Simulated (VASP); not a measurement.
# InP (Imm2) in VASP: a series of runs, part 2 of 3

VASP 6.6.1.

### Step 3. Single point, LDA (strain +0.0300 x Voigt [0, 0, 0, 0, 1, 0])

Contents of INCAR:

```
SYSTEM = InP
ALGO = Normal
EDIFF = 1E-6
ENCUT = 500
GGA_COMPAT = .False.
ISIF = 2
ISMEAR = 0
LASPH = .True.
LCHARG = .True.
LELF = .True.
LREAL = .False.
LVHAR = .True.
LWAVE = .False.
NBANDS = 16
NELM = 120
PREC = Accurate
SIGMA = 0.05
```

Contents of KPOINTS:

```
k-points
0
Gamma
  4 4 4
  0 0 0
```

Contents of POSCAR:

```
InP
1.0
    0.0439575000      2.9305000000      2.9305000000
    2.9744575000      0.0000000000      2.9744575000
    2.9305000000      2.9305000000      0.0439575000
In P
1 1
Direct
    0.0000000000      0.0000000000      0.0000000000
    0.7500000000      0.7500000000      0.7500000000
```

Potentials or basis: VASP PAW LDA potentials, release 64 (In_d, P).

Started as:

```console
> cat potpaw_LDA.64/In_d/POTCAR potpaw_LDA.64/P/POTCAR > POTCAR
> mpirun -np 1 vasp_std > vasp.out
```

OUTCAR:

```text
SYSTEM = InP
   EDIFF = 1E-6
   ENCUT = 500
   ISIF = 2
   ISMEAR = 0
   LASPH = .True.
   LREAL = .False.
   NELM = 120
   PREC = Accurate

 ion  position               nearest neighbor table
   1  0.000  0.000  0.000-   2 2.51   2 2.51   2 2.56   2 2.56
   2  0.750  0.750  0.750-   1 2.51   1 2.51   1 2.56   1 2.56

  LATTYP: Found a body centered orthorhombic cell.
 ALAT       =     4.0821875519
 B/A-ratio  =     1.0304568528
 C/A-ratio  =     1.4357498095

  Lattice vectors:

 A1 = (   0.0439575000,  -2.9305000000,   2.9305000000)
 A2 = (  -0.0439575000,  -2.9305000000,  -2.9305000000)
 A3 = (   2.9305000000,   2.9305000000,   0.0439575000)

Analysis of symmetry for initial positions (statically):
=====================================================================
 Subroutine PRICEL returns:
 Original cell was already a primitive cell.

 Routine SETGRP: Setting up the symmetry group for a
 body centered orthorhombic supercell.

 Subroutine GETGRP returns: Found  4 space group operations
 (whereof  4 operations were pure point group operations)
 out of a pool of  8 trial point group operations.

The static configuration has the point symmetry C_2v.

Analysis of symmetry for dynamics (positions and initial velocities):
=====================================================================
 Subroutine PRICEL returns:
 Original cell was already a primitive cell.

 Routine SETGRP: Setting up the symmetry group for a
 body centered orthorhombic supercell.

 Subroutine GETGRP returns: Found  4 space group operations
 (whereof  4 operations were pure point group operations)
 out of a pool of  8 trial point group operations.

The dynamic configuration has the point symmetry C_2v.

 Subroutine INISYM returns: Found  4 space group operations
 (whereof  4 operations are pure point group operations),
 and found     1 'primitive' translations

----------------------------------------------------------------------------------------

                                     Primitive cell

  volume of cell :      50.3219

  direct lattice vectors                    reciprocal lattice vectors
     0.043957500  2.930500000  2.930500000    -0.173217612  0.170619348  0.173217612
     2.974457500  0.000000000  2.974457500     0.168097880 -0.170619348  0.168097880
     2.930500000  2.930500000  0.043957500     0.173217612  0.170619348 -0.173217612

  length of vectors
     4.144585958  4.206518137  4.144585958     0.298529135  0.292617082  0.298529135

  position of ions in fractional coordinates (direct lattice)
     0.000000000  0.000000000  0.000000000
     0.750000000  0.750000000  0.750000000

  ion indices of the primitive-cell ions
   primitive index   ion index
                 1           1
                 2           2

----------------------------------------------------------------------------------------

 KPOINTS: k-points

Automatic generation of k-mesh.
 Grid dimensions read from file:
 generate k-points for:    4    4    4

 Generating k-lattice:

  Cartesian coordinates                     Fractional coordinates (reciprocal lattice)
    -0.043304403  0.042654837  0.043304403     0.250000000  0.000000000 -0.000000000
     0.042024470 -0.042654837  0.042024470     0.000000000  0.250000000  0.000000000
     0.043304403  0.042654837 -0.043304403    -0.000000000  0.000000000  0.250000000

  Length of vectors
     0.074632284  0.073154270  0.074632284

  Shift w.r.t. Gamma in fractional coordinates (k-lattice)
     0.000000000  0.000000000  0.000000000

 Subroutine IBZKPT returns following result:
 ===========================================

 Found     18 irreducible k-points:

 Following reciprocal coordinates:
            Coordinates               Weight
  0.000000  0.000000  0.000000      1.000000
  0.250000  0.000000  0.000000      4.000000
  0.500000  0.000000  0.000000      2.000000
  0.000000  0.250000 -0.000000      4.000000
  0.250000  0.250000  0.000000      4.000000
  0.500000  0.250000  0.000000      8.000000
[... 10 lines left out ...]
  0.500000 -0.250000  0.250000      4.000000
  0.500000  0.000000  0.500000      1.000000
   k-points           NKPTS =     18   k-points in BZ     NKDIM =     18   number of bands    NBANDS=     16
   number of dos      NEDOS =    301   number of ions     NIONS =      2
   total plane-waves  NPLWV =  28800
   dimension x,y,z NGX =    30 NGY =   32 NGZ =   30
   dimension x,y,z NGXF=    60 NGYF=   64 NGZF=   60
   ions per type =               1   1
   NGX,Y,Z   is equivalent  to a cutoff of  12.03, 12.65, 12.03 a.u.
   NGXF,Y,Z  is equivalent  to a cutoff of  24.07, 25.29, 24.07 a.u.
 SYSTEM =  InP
   PREC   = accura    normal or accurate (medium, high low for compatibility)
   ISTART =      0    job   : 0-new  1-cont  2-samecut
   ICHARG =      2    charge: 1-file 2-atom 10-const
   ISPIN  =      1    spin polarized calculation?
   LNONCOLLINEAR =      F non collinear calculations
   LSORBIT =      F    spin-orbit coupling
   LASPH  =      T    aspherical Exc in radial PAW
   ENCUT  =  500.0 eV  36.75 Ry    6.06 a.u.   7.56  7.67  7.56*2*pi/ulx,y,z
   NELM   =    120;   NELMIN=  2; NELMDL= -5     # of ELM steps
   EDIFF  = 0.1E-05   stopping-criterion for ELM
   LREAL  =      F    real-space projection
   EDIFFG = 0.1E-04   stopping-criterion for IOM
   NSW    =      0    number of steps for IOM
   IBRION =     -1    ionic relax: 0-MD 1-quasi-New 2-CG
   NFREE  =      0    steps in history (QN), initial steepest desc. (CG)
   ISIF   =      2    stress and relaxation
   ISYM   =      2    0-nonsym 1-usesym 2-fastsym
   POTIM  = 0.5000    time-step for ionic-motion
   TEBEG  =    0.0;   TEEND  =   0.0 temperature during run
   PSTRESS=    0.0 pullay stress
   NELECT =      18.0000    total number of electrons
   NUPDOWN=      -1.0000    fix difference up-down
   EMIN   =  10.00;   EMAX   =-10.00  energy-range for DOS
   EFERMI =   0.00;   METHOD = LEGACY
   ISMEAR =     0;   SIGMA  =   0.05  broadening in eV -4-tet -1-fermi 0-gaus
   EFERMI_NEDOS =   21; number of points for ismear=-14 and -15
   IALGO  =     38    algorithm
   IMIX   =      4    mixing-type and parameters
     AMIX     =   0.40;   BMIX     =  1.00
     AMIX_MAG =   1.60;   BMIX_MAG =  1.00
  volume/ion in A,a.u.               =      25.16       169.79
  Fermi-wavevector in a.u.,A,eV,Ry     =   1.162108  2.196066 18.374602  1.350495
  Thomas-Fermi vector in A             =   2.298673
   LORBIT       =      0    0 simple, 1 ext, 2 COOP (PROOUT), +10 PAW based schemes
   GGA     = CA    functional components
   LHFCALC =     F    Hartree Fock is set to
   AEXX    =    0.0000 exact exchange contribution
   IVDW    =     0    specifies the selected vdW correction
   LEPSILON=     F    determine dielectric tensor
   LRPA    =     F    only Hartree local field effects (RPA)
 non-spin polarized calculation
 Gauss-broadening in eV      SIGMA  =   0.05
  energy-cutoff  :      500.00
  volume of cell :       50.32
 maximum number of plane-waves:      1290
   NGX = 15   NGY = 15   NGZ = 15

 number of electron      18.0000006 magnetization

 Free energy of the ion-electron system (eV)
  ---------------------------------------------------
  ext. energy  EPLUGINS =         0.00000000
  ---------------------------------------------------
  free energy    TOTEN  =        -9.53971892 eV

  energy without entropy =       -9.53971892  energy(sigma->0) =       -9.53971892

 E-fermi :   5.3188     XC(G=0):  -9.6003

 val. band max:        5.1034161685   @ k =   0.0000   0.0000   0.0000
 cond. band min:       5.5403598581   @ k =   0.0000   0.0000   0.0000
 fundamental gap:      0.4369436897
 Fermi energy:         5.3187530823

 k-point     1 :       0.0000    0.0000    0.0000
  band No.  band energies     occupation
      1      -9.1901      2.00000
      2      -9.1837      2.00000
      3      -9.1744      2.00000
      4      -9.0296      2.00000
      5      -9.0291      2.00000
      6      -6.4973      2.00000
[... 8 lines left out ...]
     15      14.4849      0.00000
     16      14.4918      0.00000
[... 305 lines left out ...]
 k-point    18 :       0.5000    0.0000    0.5000
  band No.  band energies     occupation
      1      -9.3650      2.00000
      2      -9.0890      2.00000
      3      -9.0826      2.00000
      4      -9.0645      2.00000
      5      -8.9935      2.00000
      6      -4.0672      2.00000
[... 8 lines left out ...]
     15      15.8277      0.00000
     16      16.7529      0.00000

------------------------ aborting loop because EDIFF is reached ----------------------------------------

  FORCE on cell =-STRESS in cart. coord.  units (eV):
  Direction    XX          YY          ZZ          XY          YZ          ZX
  --------------------------------------------------------------------------------------
  -------------------------------------------------------------------------------------
  Total       -0.2844730     -0.2937178     -0.2844730      0.0000000      0.0000000     -0.6308930
  in kB       -9.0572050     -9.3515467     -9.0572050      0.0000000      0.0000000    -20.0867107
  external PRESSURE =      -9.1553189 kB  Pullay stress =       0.0000000 kB

 VOLUME and BASIS-vectors are now :
 -----------------------------------------------------------------------------
  energy-cutoff  :      500.00
  volume of cell :       50.32
      direct lattice vectors                 reciprocal lattice vectors
     0.043957500  2.930500000  2.930500000    -0.173217612  0.170619348  0.173217612
     2.974457500  0.000000000  2.974457500     0.168097880 -0.170619348  0.168097880
     2.930500000  2.930500000  0.043957500     0.173217612  0.170619348 -0.173217612

 POSITION                                       TOTAL-FORCE (eV/Angst)
 -----------------------------------------------------------------------------------
      0.00000      0.00000      0.00000         0.000000     -0.222841      0.000000
      4.46169      4.39575      4.46169        -0.000000      0.222841     -0.000000
 -----------------------------------------------------------------------------------
    total drift:                                0.000001     -0.000127      0.000001

  FREE ENERGIE OF THE ION-ELECTRON SYSTEM (eV)
  ---------------------------------------------------
  free  energy   TOTEN  =        -9.5397189174 eV

  energy  without entropy=       -9.5397189174  energy(sigma->0) =       -9.53971892
```

Wall time 8.1 s (1 thread of Intel Xeon 6975P-C (Granite Rapids), shared host); peak memory 0.15 GiB.

Results:

```yaml
Free_energy: -9.5397 eV
Pressure: -0.9 GPa
Largest_force: 0.223 eV/Å
Band_gap_on_the_k_mesh: 0.44 eV, direct
```

Forces on the atoms (eV/Å):
```
In   0.000 -0.223  0.000
P    0.000  0.223  0.000
```

Stress tensor (GPa, compression positive):
```
-0.91  0.00 -2.01
 0.00 -0.94  0.00
-2.01  0.00 -0.91
```

Levels at points of the mesh, in eV from the valence-band top:
```tsv
k point	band 5	band 6	band 7	band 8	band 9	band 10	band 11	band 12	band 13	band 14
(0.00, 0.00, 0.00)	-14.13	-11.60	-0.08	-0.06	0.00	0.44	3.69	3.90	4.08	8.21
(0.50, 0.00, 0.00)	-14.12	-9.77	-5.92	-1.10	-1.10	1.16	4.47	4.67	6.81	9.18
(0.00, 0.50, 0.00)	-14.12	-9.91	-5.89	-0.99	-0.98	1.35	4.58	4.78	6.82	9.15
(0.50, 0.50, 0.00)	-14.10	-9.16	-5.93	-2.42	-2.42	1.51	2.05	8.81	9.34	9.50
(0.50, 0.00, 0.50)	-14.10	-9.17	-5.93	-2.55	-2.28	1.46	2.11	8.94	9.35	9.38
```

Caveat: the k points lie up to 0.47 Å⁻¹ apart; the cell differs from its parent crystal (strain +0.0300 x Voigt [0, 0, 0, 0, 1, 0]); spin-orbit coupling is left out, which moves the levels of the heavy elements.

### Step 4. Single point, LDA (strain -0.0200 x Voigt [0, 0, 0, 0, 1, 0])

Contents of INCAR:

```
  PREC = Accurate
  ENCUT = 500
  EDIFF = 1E-6
  ISMEAR = 0
  SIGMA = 0.05
  LREAL = F
  LASPH = T
  NELM = 120
  ALGO = Normal
  ISIF = 2
  LWAVE = F
  LCHARG = F
  GGA = CA
  NBANDS = 16
  GGA_COMPAT = F
```

Contents of KPOINTS:

```
Automatic mesh
0
Gamma
  4 4 4
```

Contents of POSCAR:

```
InP
1.0
   -0.0293050000      2.9305000000      2.9305000000
    2.9011950000      0.0000000000      2.9011950000
    2.9305000000      2.9305000000     -0.0293050000
In P
1 1
Direct
    0.0000000000      0.0000000000      0.0000000000
    0.7500000000      0.7500000000      0.7500000000
```

Started as:

```console
> cat potpaw_LDA.64/In_d/POTCAR potpaw_LDA.64/P/POTCAR > POTCAR
> mpirun -np 1 vasp_std > vasp.out
```

It took 8.3 s on 1 thread of Intel Xeon 6975P-C (Granite Rapids), shared host; peak memory 0.15 GiB.

Results (log left out):

```yaml
Free_energy: -9.5449 eV
Pressure: -1.0 GPa
Largest_force: 0.148 eV/Å
Band_gap_on_the_k_mesh: 0.46 eV, direct
```

Forces in eV/Å, atoms in the order of the input:
```
In   0.000  0.148  0.000
P    0.000 -0.148  0.000
```

Stress tensor (GPa, compression positive):
```
-0.97  0.00  1.34
 0.00 -0.98  0.00
 1.34  0.00 -0.97
```

Levels at points of the mesh, in eV from the valence-band top:
```tsv
k point	band 7	band 8	band 9	band 10	band 11	band 12
(0.00, 0.00, 0.00)	-0.06	-0.03	0.00	0.46	3.77	3.91
(0.50, 0.00, 0.00)	-5.88	-0.99	-0.98	1.33	4.61	4.74
(0.00, 0.50, 0.00)	-5.90	-1.07	-1.06	1.20	4.54	4.67
(0.50, 0.50, 0.00)	-5.92	-2.40	-2.40	1.53	2.07	8.89
(0.50, 0.00, 0.50)	-5.92	-2.49	-2.31	1.50	2.09	8.95
```

Caveat: the k points lie up to 0.47 Å⁻¹ apart; the cell differs from its parent crystal (strain -0.0200 x Voigt [0, 0, 0, 0, 1, 0]); spin-orbit coupling is left out, which moves the levels of the heavy elements.

### Step 5. Single point, LDA (strain +0.0100 x Voigt [0, 0, 0, 0, 1, 0])

Contents of INCAR:

```
SYSTEM = InP
PREC = Accurate
ENCUT = 500
EDIFF = 1E-6
ISMEAR = 0
SIGMA = 0.05
LREAL = .FALSE.
LASPH = .TRUE.
NELM = 120
ALGO = Normal
ISIF = 2
LWAVE = .FALSE.
LCHARG = .TRUE.
GGA = CA
LELF = .TRUE.
LVHAR = .TRUE.
NBANDS = 16
GGA_COMPAT = .FALSE.
```

Contents of KPOINTS:

```
regular mesh
0
G
  4 4 4
  0 0 0
```

Contents of POSCAR:

```
InP
1.0
    0.0146525000      2.9305000000      2.9305000000
    2.9451525000      0.0000000000      2.9451525000
    2.9305000000      2.9305000000      0.0146525000
In P
1 1
Direct
    0.0000000000      0.0000000000      0.0000000000
    0.7500000000      0.7500000000      0.7500000000
```

Potentials or basis: VASP PAW LDA potentials, release 64 (In_d, P).

Started as:

```console
> cat potpaw_LDA.64/In_d/POTCAR potpaw_LDA.64/P/POTCAR > POTCAR
> mpirun -np 1 vasp_std > vasp.out
```

OUTCAR:

```text
SYSTEM = InP
   PREC = Accurate
   ENCUT = 500
   EDIFF = 1E-6
   ISMEAR = 0
   LREAL = .FALSE.
   LASPH = .TRUE.
   NELM = 120
   ISIF = 2
   GGA = CA

 ion  position               nearest neighbor table
   1  0.000  0.000  0.000-   2 2.53   2 2.53   2 2.55   2 2.55
   2  0.750  0.750  0.750-   1 2.53   1 2.53   1 2.55   1 2.55

  LATTYP: Found a body centered orthorhombic cell.
 ALAT       =     4.1236310803
 B/A-ratio  =     1.0100502513
 C/A-ratio  =     1.4213201632

  Lattice vectors:

 A1 = (   0.0146525000,  -2.9305000000,   2.9305000000)
 A2 = (  -0.0146525000,  -2.9305000000,  -2.9305000000)
 A3 = (   2.9305000000,   2.9305000000,   0.0146525000)

Analysis of symmetry for initial positions (statically):
=====================================================================
 Subroutine PRICEL returns:
 Original cell was already a primitive cell.

 Routine SETGRP: Setting up the symmetry group for a
 body centered orthorhombic supercell.

 Subroutine GETGRP returns: Found  4 space group operations
 (whereof  4 operations were pure point group operations)
 out of a pool of  8 trial point group operations.

The static configuration has the point symmetry C_2v.
[... 153 lines left out ...]

 E-fermi :   5.2962     XC(G=0):  -9.5995

 val. band max:        5.0710660122   @ k =   0.0000   0.0000   0.0000
 cond. band min:       5.5454763605   @ k =   0.0000   0.0000   0.0000
 fundamental gap:      0.4744103483
 Fermi energy:         5.2962477221

 k-point     1 :       0.0000    0.0000    0.0000
  band No.  band energies     occupation
      1      -9.1851      2.00000
      2      -9.1826      2.00000
      3      -9.1798      2.00000
      4      -9.0300      2.00000
      5      -9.0299      2.00000
      6      -6.4971      2.00000
[... 319 lines left out ...]
      3      -9.0811      2.00000
      4      -9.0729      2.00000
      5      -8.9943      2.00000
      6      -4.0633      2.00000
[... 8 lines left out ...]
     15      15.8190      0.00000
     16      16.7733      0.00000

------------------------ aborting loop because EDIFF is reached ----------------------------------------

  FORCE on cell =-STRESS in cart. coord.  units (eV):
  Direction    XX          YY          ZZ          XY          YZ          ZX
  --------------------------------------------------------------------------------------
  -------------------------------------------------------------------------------------
  Total       -0.3149034     -0.3155449     -0.3149034      0.0000000      0.0000000     -0.2102388
  in kB      -10.0240593    -10.0444785    -10.0240593      0.0000000      0.0000000     -6.6923589
  external PRESSURE =     -10.0308657 kB  Pullay stress =       0.0000000 kB

 VOLUME and BASIS-vectors are now :
 -----------------------------------------------------------------------------
  energy-cutoff  :      500.00
  volume of cell :       50.33
      direct lattice vectors                 reciprocal lattice vectors
     0.014652500  2.930500000  2.930500000    -0.171476732  0.170619348  0.171476732
     2.945152500  0.000000000  2.945152500     0.169770496 -0.170619348  0.169770496
     2.930500000  2.930500000  0.014652500     0.171476732  0.170619348 -0.171476732

 POSITION                                       TOTAL-FORCE (eV/Angst)
 -----------------------------------------------------------------------------------
      0.00000      0.00000      0.00000        -0.000000     -0.074117     -0.000000
      4.41773      4.39575      4.41773         0.000000      0.074117      0.000000
 -----------------------------------------------------------------------------------
    total drift:                               -0.000000     -0.000034     -0.000000

  FREE ENERGIE OF THE ION-ELECTRON SYSTEM (eV)
  ---------------------------------------------------
  free  energy   TOTEN  =        -9.5480765969 eV

  energy  without entropy=       -9.5480765969  energy(sigma->0) =       -9.54807660
```

Wall time 8 s (1 thread of Intel Xeon 6975P-C (Granite Rapids), shared host); peak memory 0.15 GiB.

Results:

```yaml
Free_energy: -9.5481 eV
Pressure: -1.0 GPa
Largest_force: 0.074 eV/Å
Band_gap_on_the_k_mesh: 0.47 eV, direct
```

Forces on the atoms (eV/Å):
```
In   0.000 -0.074  0.000
P    0.000  0.074  0.000
```

Stress tensor (GPa, compression positive):
```
-1.00  0.00 -0.67
 0.00 -1.00  0.00
-0.67  0.00 -1.00
```

Caveat: the k points lie up to 0.47 Å⁻¹ apart; the cell differs from its parent crystal (strain +0.0100 x Voigt [0, 0, 0, 0, 1, 0]); spin-orbit coupling is left out, which moves the levels of the heavy elements.

(Part 2 of 3 ends here.)
